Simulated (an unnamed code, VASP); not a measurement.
One calculation of Ru, two programs

```
Ru
1.0
    -2.33668    2.33668    1.39306
     2.33668   -2.33668    1.39306
     2.33668    2.33668   -1.39306
Ru
2
Cartesian
  0.0000 0.0000 0.0000
  0.0000 2.3367 0.6965
```

Alike in both runs: functional r2SCAN; k mesh 22 × 22 × 22; occupations gaussian, width 0.1 eV; no spin polarisation.

The unnamed code relaxed the structure, and its values are those at the end. VASP's run is a single point on that final structure, the one shown.

|  | VASP | unnamed code |
| --- | --- | --- |
| version | VASP 6.6.1 | unnamed code |
| potentials or method | VASP PAW PBE potentials, release 64 (Ru_pv) | scalar-relativistic, plane waves, PAW |
| plane-wave cutoff (eV) | 550 | 500 |
| valence electrons in the cell | 28 | 32 |

```csv
,VASP,unnamed code,unnamed code less VASP
gap on the k mesh at the Fermi level (eV),none,none,-
pressure (GPa),1.1,0.0,-1.13
```

VASP's potentials were made for PBE, not for r2SCAN. A gap of «none» marks a metal or a gap that the smearing closes. VASP's potentials hold 28 valence electrons a cell and the unnamed code's 32, so a difference there can come from the potentials and not from the codes.
